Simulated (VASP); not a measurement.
# P (Imma) in VASP: further runs, part 2 of 3

VASP 6.6.1.

### Step 3. Single point, PBEsol

INCAR reads:

```
ALGO = Normal
EDIFF = 1E-6
ENCUT = 520
GGA = PS
ISIF = 2
ISMEAR = 0
LASPH = True
LCHARG = False
LREAL = False
LWAVE = False
NBANDS = 12
NELM = 60
PREC = Accurate
SIGMA = 0.15
```

KPOINTS reads:

```
k-points
0
Gamma
  20 20 20
```

POSCAR reads:

```
P
1.0
   -1.6642228514      2.4745907642      1.9204037180
    1.6642228514     -2.4745907642      1.9204037180
    1.6642228514      2.4745907642     -1.9204037180
P
2
Direct
    0.8033091100      0.0533091100      0.7500000000
    0.1966908900      0.9466908900      0.2500000000
```

Potentials or basis: VASP PAW PBE potentials, release 64 (P).

Started as:

```console
cat potpaw_PBE.64/P/POTCAR > POTCAR
mpirun -np 1 vasp_std > vasp.out
```

OUTCAR:

```text
EDIFF = 1E-6
   ENCUT = 520
   GGA = PS
   ISIF = 2
   ISMEAR = 0
   LASPH = True
   LREAL = False
   NELM = 60
   PREC = Accurate

 ion  position               nearest neighbor table
   1  0.803  0.053  0.750-   2 2.25   2 2.25   2 2.51   2 2.51   2 2.86   2 2.86
   2  0.197  0.947  0.250-   1 2.25   1 2.25   1 2.51   1 2.51   1 2.86   1 2.86

  LATTYP: Found a body centered orthorhombic cell.
 ALAT       =     3.3284457028
 B/A-ratio  =     1.1539342321
 C/A-ratio  =     1.4869347348

  Lattice vectors:

 A1 = (   1.6642228514,  -2.4745907642,  -1.9204037180)
 A2 = (  -1.6642228514,  -2.4745907642,   1.9204037180)
 A3 = (  -1.6642228514,   2.4745907642,  -1.9204037180)

Analysis of symmetry for initial positions (statically):
=====================================================================
 Subroutine PRICEL returns:
 Original cell was already a primitive cell.

 Routine SETGRP: Setting up the symmetry group for a
 body centered orthorhombic supercell.

 Subroutine GETGRP returns: Found  8 space group operations
 (whereof  4 operations were pure point group operations)
 out of a pool of  8 trial point group operations.

The static configuration has the point symmetry C_2h.
 The point group associated with its full space group is D_2h.

Analysis of symmetry for dynamics (positions and initial velocities):
=====================================================================
 Subroutine PRICEL returns:
 Original cell was already a primitive cell.

 Routine SETGRP: Setting up the symmetry group for a
 body centered orthorhombic supercell.

 Subroutine GETGRP returns: Found  8 space group operations
 (whereof  4 operations were pure point group operations)
 out of a pool of  8 trial point group operations.

The dynamic configuration has the point symmetry C_2h.
 The point group associated with its full space group is D_2h.

 Subroutine INISYM returns: Found  8 space group operations
 (whereof  4 operations are pure point group operations),
 and found     1 'primitive' translations

----------------------------------------------------------------------------------------

                                     Primitive cell

  volume of cell :      31.6350

  direct lattice vectors                    reciprocal lattice vectors
    -1.664222851  2.474590764  1.920403718     0.000000000  0.202053611  0.260361920
     1.664222851 -2.474590764  1.920403718     0.300440533  0.000000000  0.260361920
     1.664222851  2.474590764 -1.920403718     0.300440533  0.202053611  0.000000000

  length of vectors
     3.546996982  3.546996982  3.546996982     0.329566369  0.397558604  0.362063773

  position of ions in fractional coordinates (direct lattice)
     0.803309110  0.053309110  0.750000000
     0.196690890  0.946690890  0.250000000

  ion indices of the primitive-cell ions
   primitive index   ion index
                 1           1
                 2           2

----------------------------------------------------------------------------------------

 KPOINTS: k-points

Automatic generation of k-mesh.
 Grid dimensions read from file:
 generate k-points for:   20   20   20

 Generating k-lattice:

  Cartesian coordinates                     Fractional coordinates (reciprocal lattice)
     0.000000000  0.010102681  0.013018096     0.050000000 -0.000000000  0.000000000
     0.015022027  0.000000000  0.013018096     0.000000000  0.050000000  0.000000000
[... 42 lines left out ...]
   total plane-waves  NPLWV =  21952
   dimension x,y,z NGX =    28 NGY =   28 NGZ =   28
   dimension x,y,z NGXF=    56 NGYF=   56 NGZF=   56
   ions per type =               2
   NGX,Y,Z   is equivalent  to a cutoff of  13.12, 13.12, 13.12 a.u.
   NGXF,Y,Z  is equivalent  to a cutoff of  26.25, 26.25, 26.25 a.u.
 SYSTEM =  unknown system
   PREC   = accura    normal or accurate (medium, high low for compatibility)
   ISTART =      0    job   : 0-new  1-cont  2-samecut
   ICHARG =      2    charge: 1-file 2-atom 10-const
   ISPIN  =      1    spin polarized calculation?
   LNONCOLLINEAR =      F non collinear calculations
   LSORBIT =      F    spin-orbit coupling
   LASPH  =      T    aspherical Exc in radial PAW
   ENCUT  =  520.0 eV  38.22 Ry    6.18 a.u.   6.60  6.60  6.60*2*pi/ulx,y,z
   NELM   =     60;   NELMIN=  2; NELMDL= -5     # of ELM steps
   EDIFF  = 0.1E-05   stopping-criterion for ELM
   LREAL  =      F    real-space projection
   EDIFFG = 0.1E-04   stopping-criterion for IOM
   NSW    =      0    number of steps for IOM
   IBRION =     -1    ionic relax: 0-MD 1-quasi-New 2-CG
   NFREE  =      0    steps in history (QN), initial steepest desc. (CG)
   ISIF   =      2    stress and relaxation
   ISYM   =      2    0-nonsym 1-usesym 2-fastsym
   POTIM  = 0.5000    time-step for ionic-motion
   TEBEG  =    0.0;   TEEND  =   0.0 temperature during run
   PSTRESS=    0.0 pullay stress
   NELECT =      10.0000    total number of electrons
   NUPDOWN=      -1.0000    fix difference up-down
   EMIN   =  10.00;   EMAX   =-10.00  energy-range for DOS
   EFERMI =   0.00;   METHOD = LEGACY
   ISMEAR =     0;   SIGMA  =   0.15  broadening in eV -4-tet -1-fermi 0-gaus
   EFERMI_NEDOS =   21; number of points for ismear=-14 and -15
   IALGO  =     38    algorithm
   IMIX   =      4    mixing-type and parameters
     AMIX     =   0.40;   BMIX     =  1.00
     AMIX_MAG =   1.60;   BMIX_MAG =  1.00
  volume/ion in A,a.u.               =      15.82       106.74
  Fermi-wavevector in a.u.,A,eV,Ry     =   1.115199  2.107421 16.921141  1.243669
  Thomas-Fermi vector in A             =   2.251801
   LORBIT       =      0    0 simple, 1 ext, 2 COOP (PROOUT), +10 PAW based schemes
   GGA     = PS    functional components
   LHFCALC =     F    Hartree Fock is set to
   AEXX    =    0.0000 exact exchange contribution
   IVDW    =     0    specifies the selected vdW correction
   LEPSILON=     F    determine dielectric tensor
   LRPA    =     F    only Hartree local field effects (RPA)
 non-spin polarized calculation
 Gauss-broadening in eV      SIGMA  =   0.15
  energy-cutoff  :      520.00
  volume of cell :       31.63
 maximum number of plane-waves:       867
   NGX = 13   NGY = 13   NGZ = 13

 number of electron      10.0000000 magnetization

 Free energy of the ion-electron system (eV)
  ---------------------------------------------------
  ext. energy  EPLUGINS =         0.00000000
  ---------------------------------------------------
  free energy    TOTEN  =       -11.52916615 eV

  energy without entropy =      -11.52564923  energy(sigma->0) =      -11.52740769

 E-fermi :   8.9311     XC(G=0): -10.9660

 val. band max:        8.9301892233   @ k =  -0.4000   0.4000  -0.0000
 cond. band min:       8.9402184470   @ k =   0.3000  -0.2500   0.0500
 fundamental gap:      0.0100292236
 Fermi energy:         8.9311341987

 k-point     1 :       0.0000    0.0000    0.0000
  band No.  band energies     occupation
      1      -7.4865      2.00000
      2       5.6720      2.00000
      3       5.7269      2.00000
      4       6.3922      2.00000
      5       6.5994      2.00000
      6      10.2633      0.00000
      7      11.6011      0.00000
      8      12.7395      0.00000
      9      14.4164      0.00000
     10      15.6639      0.00000
     11      15.9922      0.00000
     12      15.9977      0.00000
[... 331 lines left out ...]
 k-point    24 :      -0.4000    0.0500   -0.0000
  band No.  band energies     occupation
      1      -5.7204      2.00000
      2      -1.0957      2.00000
      3       5.6695      2.00000
      4       6.9943      2.00000
      5       7.7340      2.00000
      6       9.9357      0.00000
      7      10.0676      0.00000
      8      11.4099      0.00000
      9      15.6545      0.00000
     10      16.9523      0.00000
     11      18.8783      0.00000
     12      21.4258      0.00000

 [... further k-points ...]

------------------------ aborting loop because EDIFF is reached ----------------------------------------

  FORCE on cell =-STRESS in cart. coord.  units (eV):
  Direction    XX          YY          ZZ          XY          YZ          ZX
  --------------------------------------------------------------------------------------
  -------------------------------------------------------------------------------------
  Total        0.1642673      0.5085551     -0.8432327      0.0000000      0.0000000      0.0000000
  in kB        8.3194427     25.7561652    -42.7061724      0.0000000      0.0000000      0.0000000
  external PRESSURE =      -2.8768548 kB  Pullay stress =       0.0000000 kB

 VOLUME and BASIS-vectors are now :
 -----------------------------------------------------------------------------
  energy-cutoff  :      520.00
  volume of cell :       31.63
      direct lattice vectors                 reciprocal lattice vectors
    -1.664222851  2.474590764  1.920403718     0.000000000  0.202053611  0.260361920
     1.664222851 -2.474590764  1.920403718     0.300440533  0.000000000  0.260361920
     1.664222851  2.474590764 -1.920403718     0.300440533  0.202053611  0.000000000

 POSITION                                       TOTAL-FORCE (eV/Angst)
 -----------------------------------------------------------------------------------
      0.00000      3.71189      0.20475        -0.000000      0.000000     -0.137427
      1.66422     -1.23730      1.71565         0.000000     -0.000000      0.137427
 -----------------------------------------------------------------------------------
    total drift:                                0.000000     -0.000000     -0.000000

  FREE ENERGIE OF THE ION-ELECTRON SYSTEM (eV)
  ---------------------------------------------------
  free  energy   TOTEN  =       -11.5291661536 eV

  energy  without entropy=      -11.5256492320  energy(sigma->0) =      -11.52740769
```

Run time: 2.9 min. Hardware: 1 thread of AMD EPYC 9R45 (Zen 5), shared host; peak memory 0.39 GiB.

Results:

* Free energy: -11.5292 eV
* Pressure: -0.3 GPa
* Largest force: 0.137 eV/Å
* Band gap on the k mesh: zero (bands 5 and 6 overlap by 0.89 eV)

Forces on the atoms (eV/Å):
```
P    0.000  0.000 -0.137
P    0.000  0.000  0.137
```

Caveat: the stress differs along the axes, from -4 to 3 GPa; the PAW data sets were made with another functional, which shifts forces and pressure a little.

### Step 4. Single point, PBEsol

INCAR reads:

```
  PREC = Accurate
  ENCUT = 520
  EDIFF = 1E-6
  ISMEAR = 0
  SIGMA = 0.15
  LREAL = F
  LASPH = T
  NELM = 60
  ALGO = Normal
  ISIF = 2
  LWAVE = F
  LCHARG = F
  GGA = PS
  NBANDS = 12
```

KPOINTS reads:

```
regular mesh
0
Gamma
  20 20 20
```

POSCAR reads:

```
P
1.0
   -1.8221239577      2.7093794038      1.6019894932
    1.8221239577     -2.7093794038      1.6019894932
    1.8221239577      2.7093794038     -1.6019894932
P
2
Direct
    0.8033091100      0.0533091100      0.7500000000
    0.1966908900      0.9466908900      0.2500000000
```

Potentials or basis: VASP PAW PBE potentials, release 64 (P).

Started as:

```console
cat potpaw_PBE.64/P/POTCAR > POTCAR
mpirun -np 1 vasp_std > vasp.out
```

OUTCAR:

```text
PREC = Accurate
   ENCUT = 520
   EDIFF = 1E-6
   ISMEAR = 0
   LREAL = F
   LASPH = T
   NELM = 60
   ISIF = 2
   GGA = PS

 ion  position               nearest neighbor table
   1  0.803  0.053  0.750-   2 2.22   2 2.22   2 2.66   2 2.66   2 2.73   2 2.73
   2  0.197  0.947  0.250-   1 2.22   1 2.22   1 2.66   1 2.66   1 2.73   1 2.73

  LATTYP: Found a body centered orthorhombic cell.
 ALAT       =     3.2039789864
 B/A-ratio  =     1.1374131762
 C/A-ratio  =     1.6912591595

  Lattice vectors:

 A1 = (   1.8221239577,  -2.7093794038,   1.6019894932)
 A2 = (  -1.8221239577,  -2.7093794038,  -1.6019894932)
 A3 = (   1.8221239577,   2.7093794038,  -1.6019894932)

Analysis of symmetry for initial positions (statically):
=====================================================================
 Subroutine PRICEL returns:
 Original cell was already a primitive cell.

 Routine SETGRP: Setting up the symmetry group for a
 body centered orthorhombic supercell.

 Subroutine GETGRP returns: Found  8 space group operations
 (whereof  4 operations were pure point group operations)
 out of a pool of  8 trial point group operations.
[... 177 lines left out ...]
      4       7.2394      2.00000
      5       7.8620      2.00000
      6       9.7115      0.00000
      7      11.0283      0.00000
      8      12.6271      0.00000
      9      14.3457      0.00000
     10      15.1980      0.00000
     11      16.0463      0.00000
     12      16.1810      0.00000
[... 331 lines left out ...]
 k-point    24 :      -0.4000    0.0500    0.0000
  band No.  band energies     occupation
      1      -5.3838      2.00000
      2      -0.2121      2.00000
      3       4.2066      2.00000
      4       6.7917      2.00000
      5       6.9949      2.00000
      6       8.6307      0.01713
      7       9.2101      0.00000
      8      10.9637      0.00000
      9      15.4890      0.00000
     10      17.2693      0.00000
     11      19.4603      0.00000
     12      21.3199      0.00000

 [... further k-points ...]

------------------------ aborting loop because EDIFF is reached ----------------------------------------

  FORCE on cell =-STRESS in cart. coord.  units (eV):
  Direction    XX          YY          ZZ          XY          YZ          ZX
  --------------------------------------------------------------------------------------
  -------------------------------------------------------------------------------------
  Total       -0.6848727     -3.6200607      3.4630167      0.0000000      0.0000000      0.0000000
  in kB      -34.6859061   -183.3407630    175.3871483      0.0000000      0.0000000      0.0000000
  external PRESSURE =     -14.2131736 kB  Pullay stress =       0.0000000 kB

 VOLUME and BASIS-vectors are now :
 -----------------------------------------------------------------------------
  energy-cutoff  :      520.00
  volume of cell :       31.63
      direct lattice vectors                 reciprocal lattice vectors
    -1.822123958  2.709379404  1.601989493     0.000000000  0.184544106  0.312111910
     1.822123958 -2.709379404  1.601989493     0.274405041  0.000000000  0.312111910
     1.822123958  2.709379404 -1.601989493     0.274405041  0.184544106  0.000000000

 POSITION                                       TOTAL-FORCE (eV/Angst)
 -----------------------------------------------------------------------------------
      0.00000      4.06407      0.17080         0.000000      0.000000     -1.030334
      1.82212     -1.35469      1.43119        -0.000000     -0.000000      1.030334
 -----------------------------------------------------------------------------------
    total drift:                                0.000000     -0.000000     -0.000000

  FREE ENERGIE OF THE ION-ELECTRON SYSTEM (eV)
  ---------------------------------------------------
  free  energy   TOTEN  =       -11.0695422648 eV

  energy  without entropy=      -11.0631727702  energy(sigma->0) =      -11.06635752
```

OSZICAR:

```text
N       E                     dE             d eps       ncg     rms          rms(c)
DAV:   1     0.183676889553E+02    0.18368E+02   -0.44740E+03 27992   0.718E+02
DAV:   2    -0.100593978630E+02   -0.28427E+02   -0.27142E+02 36964   0.112E+02
DAV:   3    -0.111121610182E+02   -0.10528E+01   -0.10422E+01 36280   0.200E+01
DAV:   4    -0.111187351306E+02   -0.65741E-02   -0.65707E-02 33100   0.189E+00
DAV:   5    -0.111187864322E+02   -0.51302E-04   -0.51300E-04 36576   0.159E-01    0.670E+00
DAV:   6    -0.110851082741E+02    0.33678E-01   -0.12819E-02 33160   0.674E-01    0.392E+00
DAV:   7    -0.110695493916E+02    0.15559E-01   -0.24605E-02 33828   0.953E-01    0.114E-01
DAV:   8    -0.110695342434E+02    0.15148E-04   -0.32547E-03 31896   0.375E-01    0.896E-02
DAV:   9    -0.110695389802E+02   -0.47368E-05   -0.71008E-05 35268   0.587E-02    0.533E-02
DAV:  10    -0.110695422721E+02   -0.32920E-05   -0.90650E-06 33804   0.193E-02    0.175E-02
DAV:  11    -0.110695422648E+02    0.73917E-08   -0.77014E-07 19532   0.600E-03
   1 F= -.11069542E+02 E0= -.11066358E+02  d E =-.636949E-02
```

Wall time 2.9 min (1 thread of AMD EPYC 9R45 (Zen 5), shared host); peak memory 0.4 GiB.

Results:

| Item | Value |
| --- | --- |
| Free energy | -11.0695 eV |
| Pressure | -1.4 GPa |
| Largest force | 1.030 eV/Å |
| Band gap on the k mesh | zero (bands 5 and 6 overlap by 1.37 eV) |

Forces on the atoms (eV/Å):
```
P    0.000  0.000 -1.030
P    0.000  0.000  1.030
```

Caveat: the stress differs along the axes, from -18 to 18 GPa; the PAW data sets were made with another functional, which shifts forces and pressure a little.

[end of part 2 of 3]

The gap in the log of VASP goes by the Fermi energy; the results here count the filled bands.